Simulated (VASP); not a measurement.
# Zn (Fm-3m) in VASP: relaxation of cell and atoms with PBEsol

Aim: the relaxation of cell and atoms of Zn with PBEsol.

All numbers are computed with VASP 6.6.1; they aren't measurements. Logs are shortened: lines on timing, memory, paths and dates and some standing lists are left out, and cuts for length are marked.

## (1) The cell of the first run

Symmetry: Fm-3m, No. 225, cubic system. The conventional cell has a = 3.940 Å, b = 3.940 Å, c = 3.940 Å, α = 90.00°, β = 90.00°, γ = 90.00°. Zn (site symmetry m-3m) has 12 Zn at 2.79 Å within 3.7 Å.

This isn't the form of Zn at room conditions, which is hcp.

## (2) Relaxation of cell and atoms, PBEsol

INCAR reads:

```
SYSTEM = Zn
PREC = Accurate
ENCUT = 500
EDIFF = 1E-7
ISMEAR = -1
SIGMA = 0.05
LREAL = .FALSE.
LASPH = .TRUE.
NELM = 120
ALGO = Normal
ISIF = 3
LWAVE = .FALSE.
LCHARG = .FALSE.
GGA = PS
IBRION = 2
NSW = 80
EDIFFG = -0.02
GGA_COMPAT = .FALSE.
NELMIN = 4
```

KPOINTS reads:

```
Automatic mesh
0
G
  7 7 7
  0 0 0
```

POSCAR reads:

```
Zn
1.0
    3.9400000000      0.0000000000      0.0000000000
    0.0000000000      3.9400000000      0.0000000000
    0.0000000000      0.0000000000      3.9400000000
Zn
4
Direct
    0.0000000000      0.0000000000      0.0000000000
    0.0000000000      0.5000000000      0.5000000000
    0.5000000000      0.0000000000      0.5000000000
    0.5000000000      0.5000000000      0.0000000000
```

Potentials or basis: VASP PAW PBE potentials, release 64 (Zn).

Command:

```sh
$ cat potpaw_PBE.64/Zn/POTCAR > POTCAR
$ mpirun -np 1 vasp_std > vasp.out
```

OUTCAR:

```text
SYSTEM = Zn
   PREC = Accurate
   ENCUT = 500
   EDIFF = 1E-7
   ISMEAR = -1
   LREAL = .FALSE.
   LASPH = .TRUE.
   NELM = 120
   ISIF = 3
   GGA = PS
   IBRION = 2
   NSW = 80
   EDIFFG = -0.02
   NELMIN = 4

 ion  position               nearest neighbor table
   1  0.000  0.000  0.000-   2 2.79   3 2.79   4 2.79   2 2.79   3 2.79   2 2.79   4 2.79   2 2.79
                             3 2.79   4 2.79   3 2.79   4 2.79
   2  0.000  0.500  0.500-   1 2.79   3 2.79   4 2.79   1 2.79   4 2.79   1 2.79   3 2.79   1 2.79
                             3 2.79   4 2.79   4 2.79   3 2.79
   3  0.500  0.000  0.500-   1 2.79   2 2.79   4 2.79   1 2.79   4 2.79   2 2.79   4 2.79   4 2.79
                             1 2.79   2 2.79   1 2.79   2 2.79
   4  0.500  0.500  0.000-   1 2.79   2 2.79   3 2.79   2 2.79   3 2.79   1 2.79   3 2.79   3 2.79
                             1 2.79   2 2.79   2 2.79   1 2.79

  LATTYP: Found a simple cubic cell.
 ALAT       =     3.9400000000

  Lattice vectors:

 A1 = (   3.9400000000,   0.0000000000,   0.0000000000)
 A2 = (   0.0000000000,   3.9400000000,   0.0000000000)
 A3 = (   0.0000000000,   0.0000000000,   3.9400000000)

Analysis of symmetry for initial positions (statically):
=====================================================================
 Subroutine PRICEL returns following result:

  LATTYP: Found a face centered cubic cell.
 ALAT       =     3.9400000000

  Lattice vectors:

 A1 = (   1.9700000000,  -1.9700000000,   0.0000000000)
 A2 = (   1.9700000000,   0.0000000000,   1.9700000000)
 A3 = (   0.0000000000,  -1.9700000000,   1.9700000000)

   4 primitive cells build up your supercell.

 Routine SETGRP: Setting up the symmetry group for a
 simple cubic supercell.

 Subroutine GETGRP returns: Found 48 space group operations
 (whereof 48 operations were pure point group operations)
 out of a pool of 48 trial point group operations.

The static configuration has the point symmetry O_h .

Analysis of symmetry for dynamics (positions and initial velocities):
=====================================================================
 Subroutine PRICEL returns following result:

  LATTYP: Found a face centered cubic cell.
 ALAT       =     3.9400000000

  Lattice vectors:

 A1 = (   1.9700000000,  -1.9700000000,   0.0000000000)
 A2 = (   1.9700000000,   0.0000000000,   1.9700000000)
 A3 = (   0.0000000000,  -1.9700000000,   1.9700000000)

   4 primitive cells build up your supercell.

 Routine SETGRP: Setting up the symmetry group for a
 simple cubic supercell.

 Subroutine GETGRP returns: Found 48 space group operations
 (whereof 48 operations were pure point group operations)
 out of a pool of 48 trial point group operations.

The dynamic configuration has the point symmetry O_h .

 Subroutine INISYM returns: Found 48 space group operations
 (whereof 48 operations are pure point group operations),
 and found     4 'primitive' translations

----------------------------------------------------------------------------------------

                                     Primitive cell

  volume of cell :      15.2907

[... 75 lines left out ...]
   ISPIN  =      1    spin polarized calculation?
   LNONCOLLINEAR =      F non collinear calculations
   LSORBIT =      F    spin-orbit coupling
   LASPH  =      T    aspherical Exc in radial PAW
   ENCUT  =  500.0 eV  36.75 Ry    6.06 a.u.   7.18  7.18  7.18*2*pi/ulx,y,z
   NELM   =    120;   NELMIN=  4; NELMDL= -5     # of ELM steps
   EDIFF  = 0.1E-06   stopping-criterion for ELM
   LREAL  =      F    real-space projection
   EDIFFG = -.2E-01   stopping-criterion for IOM
   NSW    =     80    number of steps for IOM
   IBRION =      2    ionic relax: 0-MD 1-quasi-New 2-CG
   NFREE  =      1    steps in history (QN), initial steepest desc. (CG)
   ISIF   =      3    stress and relaxation
   ISYM   =      2    0-nonsym 1-usesym 2-fastsym
   POTIM  = 0.5000    time-step for ionic-motion
   TEBEG  =    0.0;   TEEND  =   0.0 temperature during run
   PSTRESS=    0.0 pullay stress
   NELECT =      48.0000    total number of electrons
   NUPDOWN=      -1.0000    fix difference up-down
   EMIN   =  10.00;   EMAX   =-10.00  energy-range for DOS
   EFERMI =   0.00;   METHOD = LEGACY
   ISMEAR =    -1;   SIGMA  =   0.05  broadening in eV -4-tet -1-fermi 0-gaus
   EFERMI_NEDOS =   21; number of points for ismear=-14 and -15
   IALGO  =     38    algorithm
   IMIX   =      4    mixing-type and parameters
     AMIX     =   0.40;   BMIX     =  1.00
     AMIX_MAG =   1.60;   BMIX_MAG =  1.00
  volume/ion in A,a.u.               =      15.29       103.19
  Fermi-wavevector in a.u.,A,eV,Ry     =   1.510054  2.853587 31.024845  2.280262
  Thomas-Fermi vector in A             =   2.620294
   LORBIT       =      0    0 simple, 1 ext, 2 COOP (PROOUT), +10 PAW based schemes
   GGA     = PS    functional components
   LHFCALC =     F    Hartree Fock is set to
   AEXX    =    0.0000 exact exchange contribution
   IVDW    =     0    specifies the selected vdW correction
   LEPSILON=     F    determine dielectric tensor
   LRPA    =     F    only Hartree local field effects (RPA)
 conjugate gradient relaxation of ions
 non-spin polarized calculation
  energy-cutoff  :      500.00
  volume of cell :       61.16
 maximum number of plane-waves:      1566
 NGX is ok and might be reduce to    30

--------------------------------------- Ionic step        1  -------------------------------------------

 number of electron      48.0000014 magnetization

 Free energy of the ion-electron system (eV)
  ---------------------------------------------------
  ext. energy  EPLUGINS =         0.00000000
  ---------------------------------------------------
  free energy    TOTEN  =        -6.20625210 eV

  energy without entropy =       -6.19561701  energy(sigma->0) =       -6.20093456

------------------------ aborting loop because EDIFF is reached ----------------------------------------

  FORCE on cell =-STRESS in cart. coord.  units (eV):
  Direction    XX          YY          ZZ          XY          YZ          ZX
  --------------------------------------------------------------------------------------
  -------------------------------------------------------------------------------------
  Total       -1.9515210     -1.9515210     -1.9515210     -0.0000000      0.0000000     -0.0000000
  in kB      -51.1205070    -51.1205070    -51.1205070     -0.0000000      0.0000000     -0.0000000
  external PRESSURE =     -51.1205070 kB  Pullay stress =       0.0000000 kB

 VOLUME and BASIS-vectors are now :
 -----------------------------------------------------------------------------
  energy-cutoff  :      500.00
  volume of cell :       61.16
      direct lattice vectors                 reciprocal lattice vectors
     3.940000000  0.000000000  0.000000000     0.253807107  0.000000000  0.000000000
     0.000000000  3.940000000  0.000000000     0.000000000  0.253807107  0.000000000
     0.000000000  0.000000000  3.940000000     0.000000000  0.000000000  0.253807107

 POSITION                                       TOTAL-FORCE (eV/Angst)
 -----------------------------------------------------------------------------------
      0.00000      0.00000      0.00000        -0.000000     -0.000000      0.000000
      0.00000      1.97000      1.97000         0.000000      0.000000      0.000000
      1.97000      0.00000      1.97000         0.000000      0.000000     -0.000000
      1.97000      1.97000      0.00000        -0.000000      0.000000     -0.000000
 -----------------------------------------------------------------------------------
    total drift:                                0.000000      0.000000     -0.000000

  FREE ENERGIE OF THE ION-ELECTRON SYSTEM (eV)
  ---------------------------------------------------
  free  energy   TOTEN  =        -6.2062520983 eV

  energy  without entropy=       -6.1956170120  energy(sigma->0) =       -6.20093456

--------------------------------------- Ionic step        2  -------------------------------------------

 number of electron      47.9999913 magnetization

 Free energy of the ion-electron system (eV)
  ---------------------------------------------------
  ext. energy  EPLUGINS =         0.00000000
  ---------------------------------------------------
  free energy    TOTEN  =        -6.27776434 eV

  energy without entropy =       -6.26727206  energy(sigma->0) =       -6.27251820

 E-fermi :   3.1962     XC(G=0): -12.0628

 val. band max:        3.1175432796   @ k =   0.4286   0.2857   0.2857
 cond. band min:       3.4596996929   @ k =   0.2857   0.0000   0.0000
 fundamental gap:      0.3421564132
 Fermi energy:         3.1962481708

 k-point     1 :       0.0000    0.0000    0.0000
  band No.  band energies     occupation
      1      -7.5156      2.00000
      2      -5.1827      2.00000
      3      -5.1827      2.00000
      4      -5.1827      2.00000
      5      -5.0806      2.00000
      6      -5.0806      2.00000
[... 609 lines left out ...]
     27       2.4812      2.00000
     28       3.7788      0.00002

------------------------ aborting loop because EDIFF is reached ----------------------------------------

  FORCE on cell =-STRESS in cart. coord.  units (eV):
  Direction    XX          YY          ZZ          XY          YZ          ZX
  --------------------------------------------------------------------------------------
  -------------------------------------------------------------------------------------
  Total        0.0166480      0.0166480      0.0166480     -0.0000000      0.0000000     -0.0000000
  in kB        0.4683983      0.4683983      0.4683983     -0.0000000      0.0000000     -0.0000000
  external PRESSURE =       0.4683983 kB  Pullay stress =       0.0000000 kB

 VOLUME and BASIS-vectors are now :
 -----------------------------------------------------------------------------
  energy-cutoff  :      500.00
  volume of cell :       56.95
      direct lattice vectors                 reciprocal lattice vectors
     3.847265644  0.000000000 -0.000000000     0.259924864  0.000000000 -0.000000000
    -0.000000000  3.847265644 -0.000000000    -0.000000000  0.259924864 -0.000000000
     0.000000000  0.000000000  3.847265644     0.000000000  0.000000000  0.259924864

 POSITION                                       TOTAL-FORCE (eV/Angst)
 -----------------------------------------------------------------------------------
      3.84727      3.84727     -0.00000         0.000000      0.000000     -0.000000
     -0.00000      1.92363      1.92363        -0.000000     -0.000000     -0.000000
      1.92363      0.00000      1.92363         0.000000     -0.000000      0.000000
      1.92363      1.92363      3.84727        -0.000000      0.000000      0.000000
 -----------------------------------------------------------------------------------
    total drift:                                0.000000      0.000000     -0.000000

  FREE ENERGIE OF THE ION-ELECTRON SYSTEM (eV)
  ---------------------------------------------------
  free  energy   TOTEN  =        -6.2777643371 eV

  energy  without entropy=       -6.2672720635  energy(sigma->0) =       -6.27251820

 reached required accuracy - stopping structural energy minimisation
```

It took 99 s on 1 thread of Intel Xeon 8481C, shared host; peak memory 0.17 GiB.

What came out:

```
Free energy                           : -6.2778 eV
Relaxed volume                        : 14.24 Å³/atom
Relaxed cell                          : a = 3.847 Å, b = 3.847 Å, c = 3.847 Å, α = 90.00°, β = 90.00°, γ = 90.00°
Space group after relaxing (to 0.1 Å) : Fm-3m (No. 225)
Energy gained by relaxing             : 17.9 meV/atom
Ionic steps                           : 2
Pressure after relaxing               : 0.0 GPa
Band gap on the k mesh                : zero (bands 24 and 25 overlap by 2.35 eV)
```

Step by step:
| step | energy change (eV) | largest force (eV/Å) | pressure (GPa) | volume (Å³) |
| --- | --- | --- | --- | --- |
| 1 | 0.0000 | 0.0000 | -5.11 | 61.16 |
| 2 | -0.0715 | 0.0000 | 0.05 | 56.95 |

Final structure:
```xyz
4
Lattice="3.8473 0.0000 0.0000 0.0000 3.8473 0.0000 0.0000 0.0000 3.8473" Properties=species:S:1:pos:R:3 pbc="T T T"
Zn    3.8473    3.8473    0.0000
Zn    0.0000    1.9236    1.9236
Zn    1.9236    0.0000    1.9236
Zn    1.9236    1.9236    3.8473
```

Levels at points of the mesh, in eV from the Fermi level:
| k point | band 20 | band 21 | band 22 | band 23 | band 24 | band 25 | band 26 | band 27 | band 28 |
| --- | --- | --- | --- | --- | --- | --- | --- | --- | --- |
| (0.00, 0.00, 0.00) | -6.75 | -6.75 | -1.00 | -1.00 | -1.00 | 2.14 | 2.14 | 2.14 | 8.91 |

Caveat: the PAW data sets were made with another functional, which shifts forces and pressure a little.

The gap in the log of VASP goes by the Fermi energy; the results here count the filled bands.